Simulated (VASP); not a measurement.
# Pt (Cmcm) in VASP: a series of runs

Runs on Pt. Level: PBEsol. Tasks: single point.

All numbers are computed with VASP 6.6.1; they aren't measurements. Logs are shortened: lines on timing, memory, paths and dates and some standing lists are left out, and cuts for length are marked.

## Step 1: The cell of the first run

The structure is orthorhombic, space group Cmcm (No. 63). The conventional cell has a = 2.643 Å, b = 4.862 Å, c = 4.707 Å, α = 90.00°, β = 90.00°, γ = 90.00°. Pt (site symmetry m2m) has 12 Pt at 2.64 to 2.86 Å within 3.5 Å.

## Step 2: Single point, PBEsol (strain -0.0300 x Voigt [1, -1, 0, 0, 0, 0])

The input, INCAR:

```
SYSTEM = Pt
PREC     = Accurate       ! precision mode
ENCUT    = 520            ! plane-wave cutoff, eV
EDIFF    = 1E-7           ! SCF threshold, eV
ISMEAR   = 0              ! smearing method
SIGMA    = 0.15           ! smearing width, eV
LREAL    = .FALSE.        ! projectors in reciprocal space
LASPH    = .TRUE.         ! aspherical terms in the spheres
NELM     = 80             ! most SCF steps
ALGO     = Fast           ! electronic algorithm
ISIF     = 2              ! what is computed and relaxed
LWAVE    = .FALSE.        ! write WAVECAR
LCHARG   = .FALSE.        ! write CHGCAR
GGA      = PS             ! functional
NBANDS   = 17             ! bands
```

The input, KPOINTS:

```
regular mesh
0
G
  24 24 14
  0 0 0
```

The input, POSCAR:

```
Pt
1.0
    2.6434145311      0.0000000000      0.0000000000
   -1.3217072655      2.4308681039      0.0000000000
    0.0000000000      0.0000000000      4.7068056347
Pt
2
Direct
    0.6666666667      0.3333333333      0.7500000000
    0.3333333333      0.6666666667      0.2500000000
```

Potentials or basis: VASP PAW PBE potentials, release 64 (Pt).

Launch:

```console
> cat potpaw_PBE.64/Pt/POTCAR > POTCAR
> mpirun -np 1 vasp_std > vasp.out
```

OUTCAR:

```text
SYSTEM = Pt
   PREC = Accurate
   ENCUT = 520
   EDIFF = 1E-7
   ISMEAR = 0
   LREAL = .FALSE.
   LASPH = .TRUE.
   NELM = 80
   ISIF = 2
   GGA = PS

 ion  position               nearest neighbor table
   1  0.667  0.333  0.750-   2 2.82   2 2.82   2 2.82   2 2.82   2 2.86   2 2.86
   2  0.333  0.667  0.250-   1 2.82   1 2.82   1 2.82   1 2.82   1 2.86   1 2.86

  LATTYP: Found a base centered orthorhombic cell.
 ALAT       =     2.6434145311
 B/A-ratio  =     1.8391879709
 C/A-ratio  =     1.7805779530

  Lattice vectors:

 A1 = (   1.3217072655,  -2.4308681039,   0.0000000000)
 A2 = (   1.3217072656,   2.4308681039,   0.0000000000)
 A3 = (   0.0000000000,   0.0000000000,   4.7068056347)

Analysis of symmetry for initial positions (statically):
=====================================================================
 Subroutine PRICEL returns:
 Original cell was already a primitive cell.

 Routine SETGRP: Setting up the symmetry group for a
 base centered orthorhombic supercell.

 Subroutine GETGRP returns: Found  8 space group operations
 (whereof  4 operations were pure point group operations)
 out of a pool of  8 trial point group operations.

The static configuration has the point symmetry C_2h.
 The point group associated with its full space group is D_2h.

Analysis of symmetry for dynamics (positions and initial velocities):
=====================================================================
 Subroutine PRICEL returns:
 Original cell was already a primitive cell.

 Routine SETGRP: Setting up the symmetry group for a
 base centered orthorhombic supercell.

 Subroutine GETGRP returns: Found  8 space group operations
 (whereof  4 operations were pure point group operations)
 out of a pool of  8 trial point group operations.

The dynamic configuration has the point symmetry C_2h.
 The point group associated with its full space group is D_2h.

 Subroutine INISYM returns: Found  8 space group operations
 (whereof  4 operations are pure point group operations),
 and found     1 'primitive' translations

----------------------------------------------------------------------------------------

                                     Primitive cell

  volume of cell :      30.2450

  direct lattice vectors                    reciprocal lattice vectors
     2.643414531  0.000000000  0.000000000     0.378298594  0.205687836  0.000000000
    -1.321707265  2.430868104  0.000000000     0.000000000  0.411375672  0.000000000
     0.000000000  0.000000000  4.706805635     0.000000000  0.000000000  0.212458316

  length of vectors
     2.643414531  2.766953168  4.706805635     0.430601105  0.411375672  0.212458316
[... 78 lines left out ...]
   LASPH  =      T    aspherical Exc in radial PAW
   ENCUT  =  520.0 eV  38.22 Ry    6.18 a.u.   4.91  5.14  8.75*2*pi/ulx,y,z
   NELM   =     80;   NELMIN=  2; NELMDL= -5     # of ELM steps
   EDIFF  = 0.1E-06   stopping-criterion for ELM
   LREAL  =      F    real-space projection
   EDIFFG = 0.1E-05   stopping-criterion for IOM
   NSW    =      0    number of steps for IOM
   IBRION =     -1    ionic relax: 0-MD 1-quasi-New 2-CG
   NFREE  =      0    steps in history (QN), initial steepest desc. (CG)
   ISIF   =      2    stress and relaxation
   ISYM   =      2    0-nonsym 1-usesym 2-fastsym
   POTIM  = 0.5000    time-step for ionic-motion
   TEBEG  =    0.0;   TEEND  =   0.0 temperature during run
   PSTRESS=    0.0 pullay stress
   NELECT =      20.0000    total number of electrons
   NUPDOWN=      -1.0000    fix difference up-down
   EMIN   =  10.00;   EMAX   =-10.00  energy-range for DOS
   EFERMI =   0.00;   METHOD = LEGACY
   ISMEAR =     0;   SIGMA  =   0.15  broadening in eV -4-tet -1-fermi 0-gaus
   EFERMI_NEDOS =   21; number of points for ismear=-14 and -15
   IALGO  =     68    algorithm
   IMIX   =      4    mixing-type and parameters
     AMIX     =   0.40;   BMIX     =  1.00
     AMIX_MAG =   1.60;   BMIX_MAG =  1.00
  volume/ion in A,a.u.               =      15.12       102.05
  Fermi-wavevector in a.u.,A,eV,Ry     =   1.426266  2.695252 27.677442  2.034235
  Thomas-Fermi vector in A             =   2.546561
   LORBIT       =      0    0 simple, 1 ext, 2 COOP (PROOUT), +10 PAW based schemes
   GGA     = PS    functional components
   LHFCALC =     F    Hartree Fock is set to
   AEXX    =    0.0000 exact exchange contribution
   IVDW    =     0    specifies the selected vdW correction
   LEPSILON=     F    determine dielectric tensor
   LRPA    =     F    only Hartree local field effects (RPA)
 non-spin polarized calculation
 RMM-DIIS sequential band-by-band and
 Gauss-broadening in eV      SIGMA  =   0.15
  energy-cutoff  :      520.00
  volume of cell :       30.24
 maximum number of plane-waves:       832
   NGX =  9   NGY = 11   NGZ = 17

 number of electron      20.0000002 magnetization

 Free energy of the ion-electron system (eV)
  ---------------------------------------------------
  ext. energy  EPLUGINS =         0.00000000
  ---------------------------------------------------
  free energy    TOTEN  =       -13.77334690 eV

  energy without entropy =      -13.73196961  energy(sigma->0) =      -13.75265825

 E-fermi :  11.0107     XC(G=0): -13.6050

 val. band max:       11.0104887157   @ k =   0.0417   0.4167   0.0000
 cond. band min:      11.0109682295   @ k =   0.3750   0.1667   0.1429
 fundamental gap:      0.0004795139
 Fermi energy:        11.0107124711

 k-point     1 :       0.0000    0.0000    0.0000
  band No.  band energies     occupation
      1       0.7752      2.00000
      2       3.4947      2.00000
      3       6.7576      2.00000
      4       6.8058      2.00000
      5       7.2801      2.00000
      6       7.9156      2.00000
[... 457 lines left out ...]
      4       7.3124      2.00000
      5       7.6388      2.00000
      6       7.7160      2.00000
[... 9 lines left out ...]
     16      23.4982      0.00000
     17      24.7743      0.00000

 [... further k-points ...]
[... 5 lines left out ...]
  --------------------------------------------------------------------------------------
  -------------------------------------------------------------------------------------
  Total        1.9905403     -1.2203214     -0.2560237     -0.0000000     -0.0000000      0.0000000
  in kB      105.4456388    -64.6445426    -13.5624382     -0.0000000     -0.0000000      0.0000000
  external PRESSURE =       9.0795527 kB  Pullay stress =       0.0000000 kB

 VOLUME and BASIS-vectors are now :
 -----------------------------------------------------------------------------
  energy-cutoff  :      520.00
  volume of cell :       30.24
      direct lattice vectors                 reciprocal lattice vectors
     2.643414531  0.000000000  0.000000000     0.378298594  0.205687836  0.000000000
    -1.321707265  2.430868104  0.000000000     0.000000000  0.411375672  0.000000000
     0.000000000  0.000000000  4.706805635     0.000000000  0.000000000  0.212458316

 POSITION                                       TOTAL-FORCE (eV/Angst)
 -----------------------------------------------------------------------------------
      1.32171      0.81029      3.53010        -0.000000     -0.030791      0.000000
     -0.00000      1.62058      1.17670         0.000000      0.030791     -0.000000
 -----------------------------------------------------------------------------------
    total drift:                                0.000000     -0.000000      0.000000

  FREE ENERGIE OF THE ION-ELECTRON SYSTEM (eV)
  ---------------------------------------------------
  free  energy   TOTEN  =       -13.7733468968 eV

  energy  without entropy=      -13.7319696120  energy(sigma->0) =      -13.75265825
```

stdout:

```text
POSCAR found type information on POSCAR Pt
 POSCAR found :  1 types and       2 ions
 scaLAPACK will be used
 -----------------------------------------------------------------------------
|                                                                             |
|                                                                             |
|     You enforced a specific xc type in the INCAR file but a different       |
|     I HOPE YOU KNOW WHAT YOU ARE DOING!                                     |
|                                                                             |
 -----------------------------------------------------------------------------

 LDA part: xc-table for (Slater+PW92), standard interpolation
 POSCAR, INCAR and KPOINTS ok, starting setup
 FFT: planning ... GRIDC
 FFT: planning ... GRID_SOFT
 FFT: planning ... GRID
 WAVECAR not read
 entering main loop
```

Run time: 4.4 min. Hardware: 1 thread of AMD EPYC 9R45 (Zen 5), shared host; peak memory 0.56 GiB.

Results:

* Free energy: -13.7733 eV
* Pressure: 0.9 GPa
* Largest force: 0.031 eV/Å
* Band gap on the k mesh: zero (bands 10 and 11 overlap by 1.38 eV)

Forces in eV/Å, atoms in the order of the input:
```
Pt   0.000 -0.031  0.000
Pt   0.000  0.031  0.000
```

Stress tensor (GPa, compression positive):
```
10.54  0.00  0.00
 0.00 -6.46  0.00
 0.00  0.00 -1.36
```

Levels at points of the mesh, in eV from the Fermi level:
```
           k point  band 7  band 8  band 9  band 10  band 11  band 12  band 13  band 14
(0.00, 0.00, 0.00)   -2.73   -2.09   -1.82    -0.95    -0.34    -0.11     4.99    14.95
(0.50, 0.00, 0.00)   -2.77   -0.03    0.31     0.53     2.50     4.12     7.77     9.21
(0.00, 0.50, 0.00)   -3.00    0.18    0.21     0.44     2.09     3.48     6.94     8.66
(0.00, 0.00, 0.50)   -3.14   -3.14   -0.97    -0.97    -0.70    -0.70    12.27    12.27
(0.50, 0.00, 0.50)   -0.92   -0.92    0.46     0.46     1.83     1.83     7.09     7.09
(0.00, 0.50, 0.50)   -1.10   -1.10    0.35     0.35     1.40     1.40     6.16     6.16
```

Caveat: the cell differs from its parent crystal (strain -0.0300 x Voigt [1, -1, 0, 0, 0, 0]); the stress differs along the axes, from -6 to 11 GPa; the PAW data sets were made with another functional, which shifts forces and pressure a little; spin-orbit coupling is left out, which moves the levels of the heavy elements.

## Step 3: Single point, PBEsol (strain +0.0200 x Voigt [1, -1, 0, 0, 0, 0])

The input, INCAR:

```
PREC = Accurate
ENCUT = 520
EDIFF = 1E-6
ISMEAR = 0
SIGMA = 0.15
LREAL = F
LASPH = T
NELM = 60
ALGO = Fast
ISIF = 2
LWAVE = F
LCHARG = T
GGA = PS
LELF = T
LVHAR = T
NBANDS = 17
```

The input, KPOINTS:

```
Automatic mesh
0
Gamma
  24 24 14
```

The input, POSCAR:

```
Pt
1.0
    2.7796730121      0.0000000000      0.0000000000
   -1.3898365060      2.3128647979      0.0000000000
    0.0000000000      0.0000000000      4.7068056347
Pt
2
Direct
    0.6666666667      0.3333333333      0.7500000000
    0.3333333333      0.6666666667      0.2500000000
```

Potentials or basis: VASP PAW PBE potentials, release 64 (Pt).

Launch:

```console
> cat potpaw_PBE.64/Pt/POTCAR > POTCAR
> mpirun -np 1 vasp_std > vasp.out
```

OUTCAR:

```text
PREC = Accurate
   ENCUT = 520
   EDIFF = 1E-6
   ISMEAR = 0
   LREAL = F
   LASPH = T
   NELM = 60
   ISIF = 2
   GGA = PS

 ion  position               nearest neighbor table
   1  0.667  0.333  0.750-   2 2.81   2 2.81   2 2.84   2 2.84   2 2.84   2 2.84
   2  0.333  0.667  0.250-   1 2.81   1 2.81   1 2.84   1 2.84   1 2.84   1 2.84

  Warning from LATTYP: Monoclinic adjustment (A1->A3, A2->A1, A3->A2)!
  LATTYP: Found a base centered orthorhombic cell.
 ALAT       =     2.7796730121
 B/A-ratio  =     1.6641272465
 C/A-ratio  =     1.6932947200

  Lattice vectors:

 A1 = (   1.3898365060,  -2.3128647979,   0.0000000000)
 A2 = (   1.3898365061,   2.3128647979,   0.0000000000)
 A3 = (   0.0000000000,   0.0000000000,   4.7068056347)

Analysis of symmetry for initial positions (statically):
=====================================================================
 Subroutine PRICEL returns:
 Original cell was already a primitive cell.

 Routine SETGRP: Setting up the symmetry group for a
 base centered orthorhombic supercell.

[... 163 lines left out ...]
  ---------------------------------------------------
  ext. energy  EPLUGINS =         0.00000000
  ---------------------------------------------------
  free energy    TOTEN  =       -13.80222656 eV

  energy without entropy =      -13.76046639  energy(sigma->0) =      -13.78134648

 E-fermi :  11.0036     XC(G=0): -13.6036

 val. band max:       11.0027316747   @ k =   0.2083   0.3333   0.5000
 cond. band min:      11.0045492914   @ k =   0.3750   0.1667   0.0000
 fundamental gap:      0.0018176167
 Fermi energy:        11.0036038923

 k-point     1 :       0.0000    0.0000    0.0000
  band No.  band energies     occupation
      1       0.7712      2.00000
      2       3.4968      2.00000
      3       6.7989      2.00000
      4       6.9720      2.00000
      5       7.3969      2.00000
      6       7.7188      2.00000
[... 457 lines left out ...]
      4       7.3453      2.00000
      5       7.4908      2.00000
      6       7.8637      2.00000
[... 9 lines left out ...]
     16      23.7168      0.00000
     17      24.7028      0.00000

 [... further k-points ...]
[... 5 lines left out ...]
  --------------------------------------------------------------------------------------
  -------------------------------------------------------------------------------------
  Total       -0.6885991      1.0455099     -0.2266232      0.0000000      0.0000000      0.0000000
  in kB      -36.4591724     55.3564846    -11.9989915      0.0000000      0.0000000      0.0000000
  external PRESSURE =       2.2994402 kB  Pullay stress =       0.0000000 kB

 VOLUME and BASIS-vectors are now :
 -----------------------------------------------------------------------------
  energy-cutoff  :      520.00
  volume of cell :       30.26
      direct lattice vectors                 reciprocal lattice vectors
     2.779673012  0.000000000  0.000000000     0.359754545  0.216182113  0.000000000
    -1.389836506  2.312864798  0.000000000     0.000000000  0.432364227  0.000000000
     0.000000000  0.000000000  4.706805635     0.000000000  0.000000000  0.212458316

 POSITION                                       TOTAL-FORCE (eV/Angst)
 -----------------------------------------------------------------------------------
      1.38984      0.77095      3.53010         0.000000      0.031967      0.000000
     -0.00000      1.54191      1.17670        -0.000000     -0.031967      0.000000
 -----------------------------------------------------------------------------------
    total drift:                               -0.000000      0.000000     -0.000000

  FREE ENERGIE OF THE ION-ELECTRON SYSTEM (eV)
  ---------------------------------------------------
  free  energy   TOTEN  =       -13.8022265621 eV

  energy  without entropy=      -13.7604663893  energy(sigma->0) =      -13.78134648
```

stdout:

```text
POSCAR found type information on POSCAR Pt
 POSCAR found :  1 types and       2 ions
 scaLAPACK will be used
 -----------------------------------------------------------------------------
|                                                                             |
|                                                                             |
|     You enforced a specific xc type in the INCAR file but a different       |
|     I HOPE YOU KNOW WHAT YOU ARE DOING!                                     |
|                                                                             |
 -----------------------------------------------------------------------------

 LDA part: xc-table for (Slater+PW92), standard interpolation
 POSCAR, INCAR and KPOINTS ok, starting setup
 FFT: planning ... GRIDC
 FFT: planning ... GRID_SOFT
 FFT: planning ... GRID
 WAVECAR not read
 entering main loop
```

Wall time 4.6 min (1 thread of AMD EPYC 9R45 (Zen 5), shared host); peak memory 0.56 GiB.

Results:

* Free energy: -13.8022 eV
* Pressure: 0.2 GPa
* Largest force: 0.032 eV/Å
* Band gap on the k mesh: zero (bands 10 and 11 overlap by 1.48 eV)

Forces in eV/Å, atoms in the order of the input:
```
Pt   0.000  0.032  0.000
Pt   0.000 -0.032  0.000
```

Levels at points of the mesh, in eV from the Fermi level:
```csv
k point,band 7,band 8,band 9,band 10,band 11,band 12,band 13,band 14
"(0.00, 0.00, 0.00)",-2.90,-2.03,-1.89,-0.95,-0.29,-0.16,4.99,14.99
"(0.50, 0.00, 0.00)",-2.91,0.08,0.23,0.46,2.27,3.75,7.29,8.90
"(0.00, 0.50, 0.00)",-2.75,-0.05,0.42,0.64,2.48,4.11,7.81,9.27
"(0.00, 0.00, 0.50)",-3.31,-3.31,-0.92,-0.92,-0.76,-0.76,12.27,12.27
"(0.50, 0.00, 0.50)",-1.02,-1.02,0.37,0.37,1.57,1.57,6.56,6.56
"(0.00, 0.50, 0.50)",-0.89,-0.89,0.54,0.54,1.84,1.84,7.13,7.13
```

Caveat: the cell differs from its parent crystal (strain +0.0200 x Voigt [1, -1, 0, 0, 0, 0]); the stress differs along the axes, from -4 to 6 GPa; the PAW data sets were made with another functional, which shifts forces and pressure a little; spin-orbit coupling is left out, which moves the levels of the heavy elements.
